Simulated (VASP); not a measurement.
# BaTe (Fm-3m) in VASP: relaxation of cell and atoms with PBE

Aim: the relaxation of cell and atoms of BaTe with PBE.

All numbers are computed with VASP 6.6.1; they aren't measurements. Logs are shortened: lines on timing, memory, paths and dates and some standing lists are left out, and cuts for length are marked.

### Step 1. The cell of the first run

The structure is cubic, space group Fm-3m (No. 225). Conventional cell: a = 7.064 Å, b = 7.064 Å, c = 7.064 Å, α = 90.00°, β = 90.00°, γ = 90.00°. Within 4.6 Å of Ba (site symmetry m-3m) lie 6 Te at 3.53 Å. Te (site symmetry m-3m) has 6 Ba at 3.53 Å within 4.6 Å.

### Step 2. Relaxation of cell and atoms, PBE

Input file INCAR:

```
ALGO     = Normal         # electronic algorithm
EDIFF    = 1E-7           # SCF threshold, eV
EDIFFG   = -0.005         # ionic threshold
ENCUT    = 600            # plane-wave cutoff, eV
GGA      = PE             # functional
IBRION   = 2              # ionic algorithm
ISIF     = 3              # what is computed and relaxed
ISMEAR   = 0              # smearing method
KPAR     = 2            
LASPH    = True           # aspherical terms in the spheres
LCHARG   = False          # write CHGCAR
LREAL    = False          # projectors in reciprocal space
LWAVE    = False          # write WAVECAR
NELM     = 60             # most SCF steps
NSW      = 100            # ionic steps
PREC     = Accurate       # precision mode
SIGMA    = 0.02           # smearing width, eV
```

Input file KPOINTS:

```
k-points
0
Gamma
  6 6 4
```

Input file POSCAR:

```
BaTe
1.0
    4.9950662288      0.0000000000      0.0000000000
   -2.4975331144      4.3258542477      0.0000000000
    0.0000000000      0.0000000000     12.2353162529
Ba Te
3 3
Direct
    0.0000000000      0.0000000000      0.0000000000
    0.3333333333      0.6666666667      0.3333333333
    0.6666666667      0.3333333333      0.6666666667
    0.6666666667      0.3333333333      0.1666666667
    0.0000000000      0.0000000000      0.5000000000
    0.3333333333      0.6666666667      0.8333333333
```

Potentials or basis: VASP PAW PBE potentials, release 64 (Ba_sv, Te).

Started as:

```sh
$ cat potpaw_PBE.64/Ba_sv/POTCAR potpaw_PBE.64/Te/POTCAR > POTCAR
$ mpirun -np 2 vasp_std > vasp.out
```

OUTCAR:

```text
EDIFF = 1E-7
   EDIFFG = -0.005
   ENCUT = 600
   GGA = PE
   IBRION = 2
   ISIF = 3
   ISMEAR = 0
   LASPH = True
   LREAL = False
   NELM = 60
   NSW = 100
   PREC = Accurate

 ion  position               nearest neighbor table
   1  0.000  0.000  0.000-   4 3.53   6 3.53   6 3.53   4 3.53   4 3.53   6 3.53
   2  0.333  0.667  0.333-   4 3.53   4 3.53   5 3.53   4 3.53   5 3.53   5 3.53
   3  0.667  0.333  0.667-   6 3.53   6 3.53   5 3.53   6 3.53   5 3.53   5 3.53
   4  0.667  0.333  0.167-   2 3.53   2 3.53   1 3.53   2 3.53   1 3.53   1 3.53
   5  0.000  0.000  0.500-   2 3.53   3 3.53   2 3.53   3 3.53   3 3.53   2 3.53
   6  0.333  0.667  0.833-   3 3.53   3 3.53   1 3.53   3 3.53   1 3.53   1 3.53

  LATTYP: Found a hexagonal cell.
 ALAT       =     4.9950662288
 C/A-ratio  =     2.4494802856

  Lattice vectors:

 A1 = (   4.9950662288,   0.0000000000,   0.0000000000)
 A2 = (  -2.4975331144,   4.3258542477,   0.0000000000)
 A3 = (   0.0000000000,   0.0000000000,  12.2353162529)

Analysis of symmetry for initial positions (statically):
=====================================================================
 Subroutine PRICEL returns following result:

  LATTYP: Found a face centered cubic cell.
 ALAT       =     7.0640722227

  Lattice vectors:

 A1 = (   2.4975331142,  -1.4419514158,   4.0784387506)
 A2 = (  -0.0000000002,   2.8839028319,   4.0784387506)
 A3 = (  -2.4975331139,  -1.4419514162,   4.0784387518)

   3 primitive cells build up your supercell.

 Routine SETGRP: Setting up the symmetry group for a
 hexagonal supercell.

 Subroutine GETGRP returns: Found 12 space group operations
 (whereof 12 operations were pure point group operations)
 out of a pool of 24 trial point group operations.

The static configuration has the point symmetry D_3d.

Analysis of symmetry for dynamics (positions and initial velocities):
=====================================================================
 Subroutine PRICEL returns following result:

  LATTYP: Found a face centered cubic cell.
 ALAT       =     7.0640722227

  Lattice vectors:

 A1 = (   2.4975331142,  -1.4419514158,   4.0784387506)
 A2 = (  -0.0000000002,   2.8839028319,   4.0784387506)
 A3 = (  -2.4975331139,  -1.4419514162,   4.0784387518)

   3 primitive cells build up your supercell.

 Routine SETGRP: Setting up the symmetry group for a
 hexagonal supercell.

 Subroutine GETGRP returns: Found 12 space group operations
 (whereof 12 operations were pure point group operations)
 out of a pool of 24 trial point group operations.

The dynamic configuration has the point symmetry D_3d.

 Subroutine INISYM returns: Found 12 space group operations
 (whereof 12 operations are pure point group operations),
 and found     3 'primitive' translations

----------------------------------------------------------------------------------------

                                     Primitive cell

  volume of cell :      88.1266

  direct lattice vectors                    reciprocal lattice vectors
     2.497533114 -1.441951416  4.078438751     0.200197546 -0.115584107  0.081730621
    -0.000000000  2.883902832  4.078438751     0.000000000  0.231168214  0.081730621
    -2.497533114 -1.441951416  4.078438752    -0.200197546 -0.115584107  0.081730621

  length of vectors
     4.995053371  4.995053372  4.995053372     0.245191023  0.245191023  0.245191023

  position of ions in fractional coordinates (direct lattice)
     0.000000000  0.000000000  0.000000000
     0.500000000  0.500000000  0.500000000

  ion indices of the primitive-cell ions
   primitive index   ion index
                 1           1
                 2           4

----------------------------------------------------------------------------------------

 KPOINTS: k-points

Automatic generation of k-mesh.
 Grid dimensions read from file:
 generate k-points for:    6    6    4

 Generating k-lattice:

  Cartesian coordinates                     Fractional coordinates (reciprocal lattice)
     0.033366258  0.019264018  0.000000000     0.166666667 -0.000000000  0.000000000
     0.000000000  0.038528036  0.000000000     0.000000000  0.166666667  0.000000000
     0.000000000  0.000000000  0.020432655     0.000000000  0.000000000  0.250000000

  Length of vectors
     0.038528036  0.038528036  0.020432655

  Shift w.r.t. Gamma in fractional coordinates (k-lattice)
     0.000000000  0.000000000  0.000000000

 Subroutine IBZKPT returns following result:
 ===========================================

 Found     24 irreducible k-points:

 Following reciprocal coordinates:
            Coordinates               Weight
  0.000000  0.000000  0.000000      1.000000
  0.166667  0.000000  0.000000      6.000000
  0.333333  0.000000  0.000000      6.000000
  0.500000 -0.000000  0.000000      3.000000
  0.166667  0.166667  0.000000      6.000000
  0.333333  0.166667  0.000000     12.000000
[... 16 lines left out ...]
  0.333333  0.166667  0.500000     12.000000
  0.333333  0.333333  0.500000      2.000000
   k-points           NKPTS =     24   k-points in BZ     NKDIM =     24   number of bands    NBANDS=     28
   number of dos      NEDOS =    301   number of ions     NIONS =      6
   total plane-waves  NPLWV = 156800
   dimension x,y,z NGX =    40 NGY =   40 NGZ =   98
   dimension x,y,z NGXF=    80 NGYF=   80 NGZF=  196
   ions per type =               3   3
   NGX,Y,Z   is equivalent  to a cutoff of  13.31, 13.31, 13.32 a.u.
   NGXF,Y,Z  is equivalent  to a cutoff of  26.63, 26.63, 26.63 a.u.
 SYSTEM =  unknown system
   PREC   = accura    normal or accurate (medium, high low for compatibility)
   ISTART =      0    job   : 0-new  1-cont  2-samecut
   ICHARG =      2    charge: 1-file 2-atom 10-const
   ISPIN  =      1    spin polarized calculation?
   LNONCOLLINEAR =      F non collinear calculations
   LSORBIT =      F    spin-orbit coupling
   LASPH  =      T    aspherical Exc in radial PAW
   ENCUT  =  600.0 eV  44.10 Ry    6.64 a.u.   9.98  9.98 24.44*2*pi/ulx,y,z
   NELM   =     60;   NELMIN=  2; NELMDL= -5     # of ELM steps
   EDIFF  = 0.1E-06   stopping-criterion for ELM
   LREAL  =      F    real-space projection
   EDIFFG = -.5E-02   stopping-criterion for IOM
   NSW    =    100    number of steps for IOM
   IBRION =      2    ionic relax: 0-MD 1-quasi-New 2-CG
   NFREE  =      1    steps in history (QN), initial steepest desc. (CG)
   ISIF   =      3    stress and relaxation
   ISYM   =      2    0-nonsym 1-usesym 2-fastsym
   POTIM  = 0.5000    time-step for ionic-motion
   TEBEG  =    0.0;   TEEND  =   0.0 temperature during run
   PSTRESS=    0.0 pullay stress
   NELECT =      48.0000    total number of electrons
   NUPDOWN=      -1.0000    fix difference up-down
   EMIN   =  10.00;   EMAX   =-10.00  energy-range for DOS
   EFERMI =   0.00;   METHOD = LEGACY
   ISMEAR =     0;   SIGMA  =   0.02  broadening in eV -4-tet -1-fermi 0-gaus
   EFERMI_NEDOS =   21; number of points for ismear=-14 and -15
   IALGO  =     38    algorithm
   IMIX   =      4    mixing-type and parameters
     AMIX     =   0.40;   BMIX     =  1.00
     AMIX_MAG =   1.60;   BMIX_MAG =  1.00
  volume/ion in A,a.u.               =      44.06       297.35
  Fermi-wavevector in a.u.,A,eV,Ry     =   0.926999  1.751774 11.691848  0.859327
  Thomas-Fermi vector in A             =   2.053021
   LORBIT       =      0    0 simple, 1 ext, 2 COOP (PROOUT), +10 PAW based schemes
   GGA     = PE    functional components
   LHFCALC =     F    Hartree Fock is set to
   AEXX    =    0.0000 exact exchange contribution
   IVDW    =     0    specifies the selected vdW correction
   LEPSILON=     F    determine dielectric tensor
   LRPA    =     F    only Hartree local field effects (RPA)
 conjugate gradient relaxation of ions
 non-spin polarized calculation
 Gauss-broadening in eV      SIGMA  =   0.02
  energy-cutoff  :      600.00
  volume of cell :      264.38
 maximum number of plane-waves:      8868
   NGX = 19   NGY = 19   NGZ = 49

--------------------------------------- Ionic step        1  -------------------------------------------

 number of electron      48.0000000 magnetization

 Free energy of the ion-electron system (eV)
  ---------------------------------------------------
  ext. energy  EPLUGINS =         0.00000000
  ---------------------------------------------------
  free energy    TOTEN  =       -25.88634118 eV

  energy without entropy =      -25.88634118  energy(sigma->0) =      -25.88634118

------------------------ aborting loop because EDIFF is reached ----------------------------------------

  FORCE on cell =-STRESS in cart. coord.  units (eV):
  Direction    XX          YY          ZZ          XY          YZ          ZX
  --------------------------------------------------------------------------------------
  -------------------------------------------------------------------------------------
  Total        0.5071335      0.5071335      0.5017884      0.0000000      0.0000000      0.0000000
  in kB        3.0732972      3.0732972      3.0409054      0.0000000      0.0000000      0.0000000
  external PRESSURE =       3.0624999 kB  Pullay stress =       0.0000000 kB

 VOLUME and BASIS-vectors are now :
 -----------------------------------------------------------------------------
  energy-cutoff  :      600.00
  volume of cell :      264.38
      direct lattice vectors                 reciprocal lattice vectors
     4.995066229  0.000000000  0.000000000     0.200197546  0.115584107  0.000000000
    -2.497533114  4.325854248  0.000000000     0.000000000  0.231168214  0.000000000
     0.000000000  0.000000000 12.235316253     0.000000000  0.000000000  0.081730621
[... 41 lines left out ...]
 POSITION                                       TOTAL-FORCE (eV/Angst)
 -----------------------------------------------------------------------------------
      2.50772      4.34349     12.28468         0.000000      0.000000      0.000000
     -0.00000      2.89566      4.09489        -0.000000      0.000000      0.000000
      2.50772      1.44783      8.18979        -0.000000     -0.000000     -0.000000
      2.50772      1.44783      2.04745        -0.000000      0.000000      0.000000
      2.50772      4.34349      6.14234        -0.000000      0.000000      0.000000
     -0.00000      2.89566     10.23723         0.000000      0.000000      0.000000
 -----------------------------------------------------------------------------------
    total drift:                               -0.000000      0.000000     -0.000000

  FREE ENERGIE OF THE ION-ELECTRON SYSTEM (eV)
  ---------------------------------------------------
  free  energy   TOTEN  =       -25.8889298395 eV

  energy  without entropy=      -25.8889298395  energy(sigma->0) =      -25.88892984

--------------------------------------- Ionic step        3  -------------------------------------------

 number of electron      48.0000000 magnetization

 Free energy of the ion-electron system (eV)
  ---------------------------------------------------
  ext. energy  EPLUGINS =         0.00000000
  ---------------------------------------------------
  free energy    TOTEN  =       -25.88899215 eV

  energy without entropy =      -25.88899215  energy(sigma->0) =      -25.88899215

 E-fermi :   2.1479     XC(G=0):  -8.0952

 val. band max:        2.0434467816   @ k =   0.0000   0.0000   0.0000
 cond. band min:       3.6418408639   @ k =   0.5000  -0.0000   0.0000
 fundamental gap:      1.5983940823
 Fermi energy:         2.1479316376

 k-point     1 :       0.0000    0.0000    0.0000
  band No.  band energies     occupation
      1     -25.0769      2.00000
      2     -25.0689      2.00000
      3     -25.0689      2.00000
      4     -10.4900      2.00000
      5     -10.4900      2.00000
      6     -10.2281      2.00000
[... 20 lines left out ...]
     27       4.9898      0.00000
[... 734 lines left out ...]
 POSITION                                       TOTAL-FORCE (eV/Angst)
 -----------------------------------------------------------------------------------
      0.00000      0.00000      0.00000         0.000000      0.000000     -0.000000
     -0.00000      2.89409      4.09269        -0.000000      0.000000     -0.000000
      2.50635      1.44704      8.18538         0.000000     -0.000000      0.000000
      2.50635      1.44704      2.04635        -0.000000     -0.000000     -0.000000
      0.00000      0.00000      6.13904        -0.000000      0.000000     -0.000000
     -0.00000      2.89409     10.23173        -0.000000      0.000000     -0.000000
 -----------------------------------------------------------------------------------
    total drift:                                0.000000     -0.000000     -0.000000

  FREE ENERGIE OF THE ION-ELECTRON SYSTEM (eV)
  ---------------------------------------------------
  free  energy   TOTEN  =       -25.8889921456 eV

  energy  without entropy=      -25.8889921456  energy(sigma->0) =      -25.88899215

 reached required accuracy - stopping structural energy minimisation
```

Wall time 7.4 min (2 MPI ranks of Intel Xeon Platinum 8259CL at 2.50GHz (Skylake/Cascade Lake), shared host); peak memory 0.54 GiB.

What came out:

* Free energy: -25.8890 eV
* Relaxed volume: 44.53 Å³/atom
* Relaxed cell: a = 5.013 Å, b = 5.013 Å, c = 12.278 Å, α = 90.00°, β = 90.00°, γ = 120.00°
* Space group after relaxing (to 0.1 Å): Fm-3m (No. 225)
* Energy gained by relaxing: 0.4 meV/atom
* Ionic steps: 3
* Pressure after relaxing: 0.0 GPa
* Band gap on the k mesh: 1.60 eV

Step by step:
```csv
step,energy change (eV),largest force (eV/Å),pressure (GPa),volume (Å³)
1,0.0000,0.0000,0.31,264.38
2,-0.0026,0.0000,-0.05,267.62
3,-0.0027,0.0000,0.00,267.18
```

Final structure:
```
CELL_PARAMETERS angstrom
5.01271 0.00000 0.00000
-2.50635 4.34113 0.00000
0.00000 0.00000 12.27807
ATOMIC_POSITIONS crystal
Ba 0.00000 0.00000 0.00000
Ba 0.33333 0.66667 0.33333
Ba 0.66667 0.33333 0.66667
Te 0.66667 0.33333 0.16667
Te 0.00000 0.00000 0.50000
Te 0.33333 0.66667 0.83333
```

Caveat: spin-orbit coupling is left out, which moves the levels of the heavy elements. A k mesh can miss the band edges.
